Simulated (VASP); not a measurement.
# CdS (Imm2) in VASP: single point with HSE06

Aim: the single point of CdS with HSE06.

Everything below comes from runs of VASP 6.6.1. Logs are shortened: lines on timing, memory, paths and dates and some standing lists are left out, and cuts for length are marked.

**1. The cell of the first run**

It takes space group Imm2 (No. 44, orthorhombic). The conventional cell has a = 4.055 Å, b = 4.258 Å, c = 5.878 Å, α = 90.00°, β = 90.00°, γ = 90.00°. Cd (site symmetry mm2) has 4 S at 2.54 to 2.55 Å within 3.4 Å. Within 3.4 Å of S (site symmetry mm2) lie 4 Cd at 2.54 to 2.55 Å.

**2. Single point, HSE06 (shear xy strain -4.9%)**

The input, POSCAR:

```
CdS
1.0
   -0.0717168421      2.9392148400      2.9392148400
    2.9392148400     -0.0717168421      2.9392148400
    2.8674979979      2.8674979979      0.0000000000
Cd S
1 1
Direct
   -0.0053866617     -0.0053866617      0.0053866617
    0.2553866617      0.2553866617      0.2446133383
```

The input, INCAR.step1:

```
PREC     = Accurate       # precision mode
ENCUT    = 520            # plane-wave cutoff, eV
EDIFF    = 1E-5           # SCF threshold, eV
ISMEAR   = 0              # smearing method
SIGMA    = 0.01           # smearing width, eV
LREAL    = False          # projectors in reciprocal space
LASPH    = True           # aspherical terms in the spheres
NELM     = 100            # most SCF steps
ALGO     = Normal         # electronic algorithm
ISIF     = 2              # what is computed and relaxed
LWAVE    = True           # write WAVECAR
LCHARG   = False          # write CHGCAR
GGA      = PE             # functional
NBANDS   = 16             # bands
KPAR     = 2
```

The input, INCAR.step2:

```
PREC     = Accurate       # precision mode
ENCUT    = 520            # plane-wave cutoff, eV
EDIFF    = 1E-6           # SCF threshold, eV
ISMEAR   = 0              # smearing method
SIGMA    = 0.01           # smearing width, eV
LREAL    = False          # projectors in reciprocal space
LASPH    = True           # aspherical terms in the spheres
NELM     = 100            # most SCF steps
ALGO     = Normal         # electronic algorithm
ISIF     = 2              # what is computed and relaxed
LWAVE    = False          # write WAVECAR
LCHARG   = False          # write CHGCAR
GGA      = PE             # functional
LHFCALC  = True           # exact exchange
HFSCREEN = 0.2079         # screening, 1/A
PRECFOCK = Normal       
ISTART   = 1            
NBANDS   = 16             # bands
KPAR     = 2
```

The input, KPOINTS:

```
Automatic mesh
0
Gamma
  6 6 6
```

Potentials or basis: VASP PAW PBE potentials, release 64 (Cd, S).

Started as:

```sh
cat potpaw_PBE.64/Cd/POTCAR potpaw_PBE.64/S/POTCAR > POTCAR
cp INCAR.step1 INCAR
mpirun -np 2 vasp_std > vasp.out
cp INCAR.step2 INCAR
mpirun -np 2 vasp_std > vasp.out
```

OUTCAR:

```text
PREC = Accurate
   ENCUT = 520
   EDIFF = 1E-6
   ISMEAR = 0
   LREAL = False
   LASPH = True
   NELM = 100
   ISIF = 2
   GGA = PE
   LHFCALC = True
   HFSCREEN = 0.2079
   PRECFOCK = Normal
   ISTART = 1

 ion  position               nearest neighbor table
   1  0.995  0.995  0.005-   2 2.54   2 2.54   2 2.55   2 2.55
   2  0.255  0.255  0.245-   1 2.54   1 2.54   1 2.55   1 2.55

  LATTYP: Found a body centered orthorhombic cell.
 ALAT       =     4.0552545587
 B/A-ratio  =     1.0500205002
 C/A-ratio  =     1.4495833973

  Lattice vectors:

 A1 = (   0.0717168421,  -2.9392148400,  -2.9392148400)
 A2 = (  -0.0717168421,   2.9392148400,  -2.9392148400)
 A3 = (   2.9392148400,  -0.0717168421,   2.9392148400)

Analysis of symmetry for initial positions (statically):
=====================================================================
 Subroutine PRICEL returns:
 Original cell was already a primitive cell.

 Routine SETGRP: Setting up the symmetry group for a
 body centered orthorhombic supercell.

 Subroutine GETGRP returns: Found  4 space group operations
 (whereof  4 operations were pure point group operations)
 out of a pool of  8 trial point group operations.

The static configuration has the point symmetry C_2v.

Analysis of symmetry for dynamics (positions and initial velocities):
=====================================================================
 Subroutine PRICEL returns:
 Original cell was already a primitive cell.

 Routine SETGRP: Setting up the symmetry group for a
 body centered orthorhombic supercell.

 Subroutine GETGRP returns: Found  4 space group operations
 (whereof  4 operations were pure point group operations)
 out of a pool of  8 trial point group operations.

The dynamic configuration has the point symmetry C_2v.

 Subroutine INISYM returns: Found  4 space group operations
 (whereof  4 operations are pure point group operations),
 and found     1 'primitive' translations

----------------------------------------------------------------------------------------

                                     Primitive cell

  volume of cell :      50.7534

  direct lattice vectors                    reciprocal lattice vectors
    -0.071716842  2.939214840  2.939214840    -0.166061556  0.166061556  0.170113458
     2.939214840 -0.071716842  2.939214840     0.166061556 -0.166061556  0.170113458
     2.867497998  2.867497998  0.000000000     0.174368038  0.174368038 -0.170113458

  length of vectors
     4.157296123  4.157296123  4.055254559     0.289985292  0.289985292  0.299578060

  position of ions in fractional coordinates (direct lattice)
     0.994613338  0.994613338  0.005386662
     0.255386662  0.255386662  0.244613338

  ion indices of the primitive-cell ions
   primitive index   ion index
                 1           1
                 2           2

----------------------------------------------------------------------------------------

 KPOINTS: Automatic mesh

Automatic generation of k-mesh.
 Grid dimensions read from file:
 generate k-points for:    6    6    6

 Generating k-lattice:

  Cartesian coordinates                     Fractional coordinates (reciprocal lattice)
    -0.027676926  0.027676926  0.028352243     0.166666667  0.000000000  0.000000000
     0.027676926 -0.027676926  0.028352243     0.000000000  0.166666667  0.000000000
     0.029061340  0.029061340 -0.028352243     0.000000000  0.000000000  0.166666667

  Length of vectors
     0.048330882  0.048330882  0.049929677

  Shift w.r.t. Gamma in fractional coordinates (k-lattice)
     0.000000000  0.000000000  0.000000000

 Subroutine IBZKPT returns following result:
 ===========================================

 Found     46 irreducible k-points:

 Following reciprocal coordinates:
            Coordinates               Weight
  0.000000  0.000000  0.000000      1.000000
  0.166667  0.000000  0.000000      4.000000
  0.333333  0.000000  0.000000      4.000000
  0.500000  0.000000  0.000000      2.000000
  0.166667  0.166667  0.000000      2.000000
  0.333333  0.166667  0.000000      4.000000
[... 16 lines left out ...]
 -0.166667  0.333333  0.166667      4.000000
  0.500000  0.500000  0.166667      4.000000
 [... further k-points ...]
   k-points           NKPTS =     46   k-points in BZ     NKDIM =    216   number of bands    NBANDS=     16
   number of dos      NEDOS =    301   number of ions     NIONS =      2
   total plane-waves  NPLWV =  30720
   dimension x,y,z NGX =    32 NGY =   32 NGZ =   30
   dimension x,y,z NGXF=    64 NGYF=   64 NGZF=   60
   ions per type =               1   1
   NGX,Y,Z   is equivalent  to a cutoff of  12.80, 12.80, 12.30 a.u.
   NGXF,Y,Z  is equivalent  to a cutoff of  25.59, 25.59, 24.60 a.u.
 SYSTEM =  unknown system
   PREC   = accura    normal or accurate (medium, high low for compatibility)
   ISTART =      1    job   : 0-new  1-cont  2-samecut
   ICHARG =      0    charge: 1-file 2-atom 10-const
   ISPIN  =      1    spin polarized calculation?
   LNONCOLLINEAR =      F non collinear calculations
   LSORBIT =      F    spin-orbit coupling
   LASPH  =      T    aspherical Exc in radial PAW
   ENCUT  =  520.0 eV  38.22 Ry    6.18 a.u.   7.73  7.73  7.54*2*pi/ulx,y,z
   NELM   =    100;   NELMIN=  2; NELMDL=  0     # of ELM steps
   EDIFF  = 0.1E-05   stopping-criterion for ELM
   LREAL  =      F    real-space projection
   EDIFFG = 0.1E-04   stopping-criterion for IOM
   NSW    =      0    number of steps for IOM
   IBRION =     -1    ionic relax: 0-MD 1-quasi-New 2-CG
   NFREE  =      0    steps in history (QN), initial steepest desc. (CG)
   ISIF   =      2    stress and relaxation
   ISYM   =      3    0-nonsym 1-usesym 2-fastsym
   POTIM  = 0.5000    time-step for ionic-motion
   TEBEG  =    0.0;   TEEND  =   0.0 temperature during run
   PSTRESS=    0.0 pullay stress
   NELECT =      18.0000    total number of electrons
   NUPDOWN=      -1.0000    fix difference up-down
   EMIN   =  10.00;   EMAX   =-10.00  energy-range for DOS
   EFERMI =   0.00;   METHOD = LEGACY
   ISMEAR =     0;   SIGMA  =   0.01  broadening in eV -4-tet -1-fermi 0-gaus
   EFERMI_NEDOS =   21; number of points for ismear=-14 and -15
   IALGO  =     38    algorithm
   IMIX   =      1    mixing-type and parameters
     AMIX     =   0.40;   BMIX     =  1.00
     AMIX_MAG =   1.60;   BMIX_MAG =  1.00
  volume/ion in A,a.u.               =      25.38       171.25
  Fermi-wavevector in a.u.,A,eV,Ry     =   1.158806  2.189825 18.270314  1.342830
  Thomas-Fermi vector in A             =   2.295404
   LORBIT       =      0    0 simple, 1 ext, 2 COOP (PROOUT), +10 PAW based schemes
   GGA     = PE    functional components
   LHFCALC =     T    Hartree Fock is set to
   PRECFOCK=normal    Normal, Fast or Accurate (Low or Medium for compatibility)
   ENCUT4O =  -1.0   cutoff for four orbital integrals eV
   NKREDX  =     1    reduce k-point grid by
   NKREDY  =     1    reduce k-point grid by
   NKREDZ  =     1    reduce k-point grid by
   AEXX    =    0.2500 exact exchange contribution
   HFSCREEN=    0.2079 screening length (either q_TF or 0.3 A-1)
   HFSCREENC=   0.2079 screening length for correlation (either q_TF or 0.3 A-1)
   ENCUTFOCK=  -1.0 apply spherical cutoff to Coloumb kernel
   IVDW    =     0    specifies the selected vdW correction
   LEPSILON=     F    determine dielectric tensor
   LRPA    =     F    only Hartree local field effects (RPA)
 non-spin polarized calculation
 Gauss-broadening in eV      SIGMA  =   0.01
  energy-cutoff  :      520.00
  volume of cell :       50.75
 maximum number of plane-waves:      1382
  NGX = 24; NGY = 24; NGZ = 24

 number of electron      18.0000000 magnetization

 Free energy of the ion-electron system (eV)
  ---------------------------------------------------
  ext. energy  EPLUGINS =         0.00000000
  ---------------------------------------------------
  free energy    TOTEN  =        -7.60988071 eV

  energy without entropy =       -7.60988071  energy(sigma->0) =       -7.60988071

 E-fermi :   0.6730     XC(G=0):  -7.5120

 val. band max:        0.5723453639   @ k =   0.0000   0.0000   0.0000
 cond. band min:       2.5628295167   @ k =   0.0000   0.0000   0.0000
 fundamental gap:      1.9904841528
 Fermi energy:         0.6730209524

 k-point     1 :       0.0000    0.0000    0.0000
  band No.  band energies     occupation
      1     -12.9354      2.00000
      2      -8.3154      2.00000
      3      -8.3063      2.00000
      4      -8.2903      2.00000
      5      -7.8564      2.00000
      6      -7.8537      2.00000
[... 8 lines left out ...]
     15      13.2035      0.00000
     16      13.2481      0.00000

 k-point     2 :       0.1667    0.0000    0.0000
  band No.  band energies     occupation
      1     -12.8300      2.00000
      2      -8.2770      2.00000
      3      -8.2582      2.00000
      4      -8.2001      2.00000
      5      -7.8582      2.00000
      6      -7.8525      2.00000
[... 8 lines left out ...]
     15      12.5403      0.00000
     16      13.5307      0.00000

 k-point     3 :       0.3333    0.0000    0.0000
  band No.  band energies     occupation
      1     -12.6191      2.00000
      2      -8.2160      2.00000
      3      -8.2052      2.00000
      4      -7.8552      2.00000
      5      -7.8356      2.00000
      6      -7.8260      2.00000
[... 8 lines left out ...]
     15      12.7469      0.00000
     16      13.1165      0.00000

 k-point     4 :       0.5000    0.0000    0.0000
  band No.  band energies     occupation
      1     -12.5148      2.00000
      2      -8.1927      2.00000
      3      -8.1861      2.00000
      4      -7.8358      2.00000
      5      -7.8179      2.00000
      6      -7.4947      2.00000
[... 8 lines left out ...]
     15      13.9433      0.00000
     16      14.6881      0.00000

 k-point     5 :       0.1667    0.1667    0.0000
  band No.  band energies     occupation
      1     -12.7912      2.00000
      2      -8.2391      2.00000
      3      -8.2238      2.00000
      4      -8.2094      2.00000
      5      -7.8771      2.00000
      6      -7.8347      2.00000
[... 8 lines left out ...]
     15      13.4490      0.00000
     16      15.1503      0.00000

 k-point     6 :       0.3333    0.1667    0.0000
  band No.  band energies     occupation
      1     -12.6152      2.00000
      2      -8.1939      2.00000
      3      -8.1609      2.00000
      4      -7.9922      2.00000
      5      -7.8165      2.00000
      6      -7.8148      2.00000
[... 8 lines left out ...]
     15      13.8066      0.00000
     16      14.5907      0.00000
[... 267 lines left out ...]
 k-point    21 :       0.5000    0.3333    0.1667
  band No.  band energies     occupation
      1     -12.4733      2.00000
      2      -8.1310      2.00000
      3      -8.1123      2.00000
      4      -7.9369      2.00000
      5      -7.8193      2.00000
      6      -7.5277      2.00000
[... 8 lines left out ...]
     15      14.8009      0.00000
     16      15.1151      0.00000

 k-point    22 :      -0.3333    0.3333    0.1667
  band No.  band energies     occupation
      1     -12.4117      2.00000
      2      -8.1137      2.00000
      3      -8.0879      2.00000
      4      -7.8964      2.00000
      5      -7.8382      2.00000
      6      -7.3043      2.00000
[... 8 lines left out ...]
     15      14.2126      0.00000
     16      15.3665      0.00000

 k-point    23 :      -0.1667    0.3333    0.1667
  band No.  band energies     occupation
      1     -12.4819      2.00000
      2      -8.1251      2.00000
      3      -8.1155      2.00000
      4      -7.9319      2.00000
      5      -7.8237      2.00000
      6      -7.5604      2.00000
[... 8 lines left out ...]
     15      14.3215      0.00000
     16      14.9617      0.00000

 k-point    24 :       0.5000    0.5000    0.1667
  band No.  band energies     occupation
      1     -12.4042      2.00000
      2      -8.1044      2.00000
      3      -8.0233      2.00000
      4      -7.9745      2.00000
      5      -7.7984      2.00000
      6      -7.3853      2.00000
[... 8 lines left out ...]
     15      14.5351      0.00000
     16      15.5185      0.00000

 [... further k-points ...]

------------------------ aborting loop because EDIFF is reached ----------------------------------------

  FORCE on cell =-STRESS in cart. coord.  units (eV):
  Direction    XX          YY          ZZ          XY          YZ          ZX
  --------------------------------------------------------------------------------------
  -------------------------------------------------------------------------------------
  Total        0.1491059      0.1491059      0.1431306      0.4169443      0.0000000      0.0000000
  in kB        4.7069565      4.7069565      4.5183283     13.1620406      0.0000000      0.0000000
  external PRESSURE =       4.6440804 kB  Pullay stress =       0.0000000 kB

 VOLUME and BASIS-vectors are now :
 -----------------------------------------------------------------------------
  energy-cutoff  :      520.00
  volume of cell :       50.75
      direct lattice vectors                 reciprocal lattice vectors
    -0.071716842  2.939214840  2.939214840    -0.166061556  0.166061556  0.170113458
     2.939214840 -0.071716842  2.939214840     0.166061556 -0.166061556  0.170113458
     2.867497998  2.867497998  0.000000000     0.174368038  0.174368038 -0.170113458

 POSITION                                       TOTAL-FORCE (eV/Angst)
 -----------------------------------------------------------------------------------
      2.86750      2.86750      5.84676        -0.000000     -0.000000      0.007677
      1.43375      1.43375      1.50127         0.000000      0.000000     -0.007677
 -----------------------------------------------------------------------------------
    total drift:                               -0.000003      0.000001      0.000148

  FREE ENERGIE OF THE ION-ELECTRON SYSTEM (eV)
  ---------------------------------------------------
  free  energy   TOTEN  =        -7.6098807108 eV

  energy  without entropy=       -7.6098807108  energy(sigma->0) =       -7.60988071
```

Wall time 47 min (2 MPI ranks of Intel Xeon Platinum 8559C (Emerald Rapids), shared host); peak memory 0.31 GiB.

Results:

| Property | Result |
| --- | --- |
| Free energy | -7.6099 eV |
| Pressure | 0.5 GPa |
| Largest force | 0.008 eV/Å |
| Band gap on the k mesh | 1.99 eV |

Forces on the atoms (eV/Å):
```
Cd   0.000  0.000  0.008
S    0.000  0.000 -0.008
```

Levels at points of the mesh, in eV from the valence-band top:
| k point | band 5 | band 6 | band 7 | band 8 | band 9 | band 10 | band 11 | band 12 | band 13 | band 14 |
| --- | --- | --- | --- | --- | --- | --- | --- | --- | --- | --- |
| (0.00, 0.00, 0.00) | -8.43 | -8.43 | -0.19 | -0.11 | 0.00 | 1.99 | 7.32 | 7.64 | 7.94 | 12.53 |
| (0.50, 0.00, 0.00) | -8.39 | -8.07 | -4.70 | -0.89 | -0.72 | 4.12 | 8.14 | 8.23 | 8.44 | 12.22 |
| (0.50, 0.50, 0.00) | -8.35 | -7.95 | -4.21 | -2.22 | -1.81 | 4.23 | 5.50 | 10.34 | 11.98 | 12.10 |
| (0.00, 0.00, 0.50) | -8.38 | -8.00 | -4.57 | -1.00 | -0.85 | 3.82 | 7.90 | 7.91 | 8.59 | 12.09 |
| (0.50, 0.00, 0.50) | -8.35 | -7.95 | -4.20 | -2.02 | -2.02 | 4.37 | 5.34 | 10.25 | 11.98 | 12.12 |

Caveat: the cell differs from its parent crystal (shear xy strain -4.9%); the structure was generated, so it needn't be the stable form of CdS; the PAW data sets were made with another functional, which shifts forces and pressure a little.
